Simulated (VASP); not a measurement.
# ZnF2 (P4_2/mnm) in VASP: notebook, part 2 of 2

VASP 6.6.1. Earlier steps stand in the parts before.

### 3 Relaxation of shape and atoms at fixed volume, PBE (12.68 Å³/atom)

This run uses another cell than the first one, of 12.68 Å³/atom.

INCAR reads:

```
PREC = Accurate
ENCUT = 600
EDIFF = 1E-7
ISMEAR = 0
SIGMA = 0.05
LREAL = F
LASPH = T
NELM = 120
ALGO = Normal
ISIF = 4
LWAVE = F
LCHARG = F
GGA = PE
IBRION = 2
NSW = 60
EDIFFG = -0.01
GGA_COMPAT = F
NELMIN = 4
```

KPOINTS reads:

```
Automatic mesh
0
Gamma
  6 6 10
```

POSCAR reads:

```
ZnF2
1.0
    4.8729596148      0.0000000000      0.0000000000
    0.0000000000      4.8729596148      0.0000000000
    0.0000000000      0.0000000000      3.2044691774
Zn F
2 4
Direct
    0.0000000000      0.0000000000      0.0000000000
    0.5000000000      0.5000000000      0.5000000000
    0.3055782590      0.3055782590      0.0000000000
    0.1944217410      0.8055782590      0.5000000000
    0.6944217410      0.6944217410      0.0000000000
    0.8055782590      0.1944217410      0.5000000000
```

Potentials or basis: VASP PAW PBE potentials, release 64 (Zn, F).

Launch:

```console
cat potpaw_PBE.64/Zn/POTCAR potpaw_PBE.64/F/POTCAR > POTCAR
mpirun -np 1 vasp_std > vasp.out
```

OUTCAR:

```text
PREC = Accurate
   ENCUT = 600
   EDIFF = 1E-7
   ISMEAR = 0
   LREAL = F
   LASPH = T
   NELM = 120
   ISIF = 4
   GGA = PE
   IBRION = 2
   NSW = 60
   EDIFFG = -0.01
   NELMIN = 4

 ion  position               nearest neighbor table
   1  0.000  0.000  0.000-   4 2.09   6 2.09   4 2.09   6 2.09   5 2.11   3 2.11
   2  0.500  0.500  0.500-   3 2.09   5 2.09   3 2.09   5 2.09   4 2.11   6 2.11
   3  0.306  0.306  0.000-   2 2.09   2 2.09   1 2.11
   4  0.194  0.806  0.500-   1 2.09   1 2.09   2 2.11
   5  0.694  0.694  0.000-   2 2.09   2 2.09   1 2.11
   6  0.806  0.194  0.500-   1 2.09   1 2.09   2 2.11

  LATTYP: Found a simple tetragonal cell.
 ALAT       =     4.8729596148
 C/A-ratio  =     0.6576022440

  Lattice vectors:

 A1 = (   4.8729596148,   0.0000000000,   0.0000000000)
 A2 = (   0.0000000000,   4.8729596148,   0.0000000000)
 A3 = (   0.0000000000,   0.0000000000,   3.2044691774)

Analysis of symmetry for initial positions (statically):
=====================================================================
 Subroutine PRICEL returns:
 Original cell was already a primitive cell.

 Routine SETGRP: Setting up the symmetry group for a
 simple tetragonal supercell.

 Subroutine GETGRP returns: Found 16 space group operations
 (whereof  8 operations were pure point group operations)
 out of a pool of 16 trial point group operations.

The static configuration has the point symmetry D_2h.
 The point group associated with its full space group is D_4h.

Analysis of symmetry for dynamics (positions and initial velocities):
=====================================================================
 Subroutine PRICEL returns:
 Original cell was already a primitive cell.

 Routine SETGRP: Setting up the symmetry group for a
 simple tetragonal supercell.

 Subroutine GETGRP returns: Found 16 space group operations
 (whereof  8 operations were pure point group operations)
 out of a pool of 16 trial point group operations.

The dynamic configuration has the point symmetry D_2h.
 The point group associated with its full space group is D_4h.

 Subroutine INISYM returns: Found 16 space group operations
 (whereof  8 operations are pure point group operations),
 and found     1 'primitive' translations

----------------------------------------------------------------------------------------

                                     Primitive cell

  volume of cell :      76.0925

  direct lattice vectors                    reciprocal lattice vectors
     4.872959615  0.000000000  0.000000000     0.205214096  0.000000000  0.000000000
     0.000000000  4.872959615  0.000000000     0.000000000  0.205214096  0.000000000
     0.000000000  0.000000000  3.204469177     0.000000000  0.000000000  0.312064166

  length of vectors
     4.872959615  4.872959615  3.204469177     0.205214096  0.205214096  0.312064166

  position of ions in fractional coordinates (direct lattice)
     0.000000000  0.000000000  0.000000000
     0.500000000  0.500000000  0.500000000
     0.305578259  0.305578259  0.000000000
     0.194421741  0.805578259  0.500000000
     0.694421741  0.694421741  0.000000000
     0.805578259  0.194421741  0.500000000

  ion indices of the primitive-cell ions
[... 36 lines left out ...]
  0.000000  0.000000  0.000000      1.000000
  0.166667  0.000000  0.000000      4.000000
  0.333333  0.000000  0.000000      4.000000
  0.500000  0.000000  0.000000      2.000000
  0.166667  0.166667  0.000000      4.000000
  0.333333  0.166667  0.000000      8.000000
[... 16 lines left out ...]
  0.333333  0.000000  0.200000      8.000000
  0.500000  0.000000  0.200000      4.000000
 [... further k-points ...]
   k-points           NKPTS =     60   k-points in BZ     NKDIM =     60   number of bands    NBANDS=     31
   number of dos      NEDOS =    301   number of ions     NIONS =      6
   total plane-waves  NPLWV =  44800
   dimension x,y,z NGX =    40 NGY =   40 NGZ =   28
   dimension x,y,z NGXF=    80 NGYF=   80 NGZF=   56
   ions per type =               2   4
   NGX,Y,Z   is equivalent  to a cutoff of  13.65, 13.65, 14.53 a.u.
   NGXF,Y,Z  is equivalent  to a cutoff of  27.29, 27.29, 29.05 a.u.
 SYSTEM =  unknown system
   PREC   = accura    normal or accurate (medium, high low for compatibility)
   ISTART =      0    job   : 0-new  1-cont  2-samecut
   ICHARG =      2    charge: 1-file 2-atom 10-const
   ISPIN  =      1    spin polarized calculation?
   LNONCOLLINEAR =      F non collinear calculations
   LSORBIT =      F    spin-orbit coupling
   LASPH  =      T    aspherical Exc in radial PAW
   ENCUT  =  600.0 eV  44.10 Ry    6.64 a.u.   9.73  9.73  6.40*2*pi/ulx,y,z
   NELM   =    120;   NELMIN=  4; NELMDL= -5     # of ELM steps
   EDIFF  = 0.1E-06   stopping-criterion for ELM
   LREAL  =      F    real-space projection
   EDIFFG = -.1E-01   stopping-criterion for IOM
   NSW    =     60    number of steps for IOM
   IBRION =      2    ionic relax: 0-MD 1-quasi-New 2-CG
   NFREE  =      1    steps in history (QN), initial steepest desc. (CG)
   ISIF   =      4    stress and relaxation
   ISYM   =      2    0-nonsym 1-usesym 2-fastsym
   POTIM  = 0.5000    time-step for ionic-motion
   TEBEG  =    0.0;   TEEND  =   0.0 temperature during run
   PSTRESS=    0.0 pullay stress
   NELECT =      52.0000    total number of electrons
   NUPDOWN=      -1.0000    fix difference up-down
   EMIN   =  10.00;   EMAX   =-10.00  energy-range for DOS
   EFERMI =   0.00;   METHOD = LEGACY
   ISMEAR =     0;   SIGMA  =   0.05  broadening in eV -4-tet -1-fermi 0-gaus
   EFERMI_NEDOS =   21; number of points for ismear=-14 and -15
   IALGO  =     38    algorithm
   IMIX   =      4    mixing-type and parameters
     AMIX     =   0.40;   BMIX     =  1.00
     AMIX_MAG =   1.60;   BMIX_MAG =  1.00
  volume/ion in A,a.u.               =      12.68        85.58
  Fermi-wavevector in a.u.,A,eV,Ry     =   1.441989  2.724965 28.291045  2.079333
  Thomas-Fermi vector in A             =   2.560560
   LORBIT       =      0    0 simple, 1 ext, 2 COOP (PROOUT), +10 PAW based schemes
   GGA     = PE    functional components
   LHFCALC =     F    Hartree Fock is set to
   AEXX    =    0.0000 exact exchange contribution
   IVDW    =     0    specifies the selected vdW correction
   LEPSILON=     F    determine dielectric tensor
   LRPA    =     F    only Hartree local field effects (RPA)
 conjugate gradient relaxation of ions
 non-spin polarized calculation
 Gauss-broadening in eV      SIGMA  =   0.05
  energy-cutoff  :      600.00
  volume of cell :       76.09
 maximum number of plane-waves:      2572
 NGX is ok and might be reduce to    40

--------------------------------------- Ionic step        1  -------------------------------------------

 number of electron      51.9999979 magnetization

 Free energy of the ion-electron system (eV)
  ---------------------------------------------------
  ext. energy  EPLUGINS =         0.00000000
  ---------------------------------------------------
  free energy    TOTEN  =       -23.23351264 eV

  energy without entropy =      -23.23351264  energy(sigma->0) =      -23.23351264

------------------------ aborting loop because EDIFF is reached ----------------------------------------

  FORCE on cell =-STRESS in cart. coord.  units (eV):
  Direction    XX          YY          ZZ          XY          YZ          ZX
  --------------------------------------------------------------------------------------
  -------------------------------------------------------------------------------------
  Total       -1.4899926     -1.4899926     -1.6211907      0.0000000      0.0000000      0.0000000
  in kB      -31.3727778    -31.3727778    -34.1352395      0.0000000      0.0000000      0.0000000
  external PRESSURE =     -32.2935984 kB  Pullay stress =       0.0000000 kB
[... 67 lines left out ...]
--------------------------------------- Ionic step        3  -------------------------------------------

 number of electron      51.9999979 magnetization

 Free energy of the ion-electron system (eV)
  ---------------------------------------------------
  ext. energy  EPLUGINS =         0.00000000
  ---------------------------------------------------
  free energy    TOTEN  =       -23.23375163 eV

  energy without entropy =      -23.23375163  energy(sigma->0) =      -23.23375163

 E-fermi :  -1.7906     XC(G=0):  -9.7866

 val. band max:       -2.0874406238   @ k =   0.5000   0.0000   0.5000
 cond. band min:       1.3125696025   @ k =   0.0000   0.0000   0.0000
 fundamental gap:      3.4000102263
 Fermi energy:        -1.7905976449

 k-point     1 :       0.0000    0.0000    0.0000
  band No.  band energies     occupation
      1     -23.1935      2.00000
      2     -22.5749      2.00000
      3     -22.5749      2.00000
      4     -22.5648      2.00000
      5      -7.4694      2.00000
      6      -6.8002      2.00000
[... 805 lines left out ...]
     30       9.0068      0.00000
     31      10.2998      0.00000

 [... further k-points ...]
[... 5 lines left out ...]
  --------------------------------------------------------------------------------------
  -------------------------------------------------------------------------------------
  Total       -1.4855288     -1.4855288     -1.4837270      0.0000000      0.0000000      0.0000000
  in kB      -31.2787885    -31.2787885    -31.2408521      0.0000000      0.0000000      0.0000000
  external PRESSURE =     -31.2661431 kB  Pullay stress =       0.0000000 kB
[... 21 lines left out ...]
  FREE ENERGIE OF THE ION-ELECTRON SYSTEM (eV)
  ---------------------------------------------------
  free  energy   TOTEN  =       -23.2337516264 eV

  energy  without entropy=      -23.2337516264  energy(sigma->0) =      -23.23375163

 reached required accuracy - stopping structural energy minimisation
```

Run time: 3.1 min. Hardware: 1 thread of Oxide Virtual Turin-like, shared host; peak memory 0.26 GiB.

Results:

```
Free energy               : -23.2338 eV
Energy gained by relaxing : 0.0 meV/atom
Ionic steps               : 3
Pressure after relaxing   : -3.1 GPa
Band gap on the k mesh    : 3.40 eV (least direct gap 3.46 eV)
```

Step by step:
| step | energy change (eV) | largest force (eV/Å) | pressure (GPa) | volume (Å³) |
| --- | --- | --- | --- | --- |
| 1 | 0.0000 | 0.0111 | -3.23 | 76.09 |
| 2 | -0.0001 | 0.0082 | -3.23 | 76.09 |
| 3 | -0.0002 | 0.0005 | -3.13 | 76.09 |

Final structure:
```yaml
crystal:
  lattice:
    - [4.87982, 0.00000, 0.00000]
    - [0.00000, 4.87982, 0.00000]
    - [0.00000, 0.00000, 3.19546]
  atoms:
    - { symbol: Zn, position: [0.00000, 0.00000, 0.00000] }
    - { symbol: Zn, position: [0.50000, 0.50000, 0.50000] }
    - { symbol: F, position: [0.30589, 0.30589, 0.00000] }
    - { symbol: F, position: [0.19411, 0.80589, 0.50000] }
    - { symbol: F, position: [0.69411, 0.69411, 0.00000] }
    - { symbol: F, position: [0.80589, 0.19411, 0.50000] }
```

Levels at points of the mesh, in eV from the valence-band top:
```tsv
k point	band 22	band 23	band 24	band 25	band 26	band 27	band 28	band 29	band 30	band 31
(0.00, 0.00, 0.00)	-1.05	-0.72	-0.17	-0.17	-0.06	3.40	8.76	9.64	9.64	13.26
(0.50, 0.00, 0.00)	-1.15	-0.52	-0.52	-0.22	-0.22	5.83	5.83	10.48	10.48	12.45
(0.50, 0.50, 0.00)	-1.54	-0.91	-0.91	-0.19	-0.19	6.59	6.59	9.10	9.10	13.95
(0.00, 0.00, 0.50)	-1.24	-1.00	-1.00	-0.99	-0.99	7.89	7.89	11.59	11.59	13.07
(0.50, 0.00, 0.50)	-1.25	-0.99	-0.99	0.00	0.00	8.28	8.28	10.20	10.20	13.59
(0.50, 0.50, 0.50)	-1.04	-0.98	-0.98	-0.77	-0.77	7.72	7.72	11.38	11.38	11.99
```
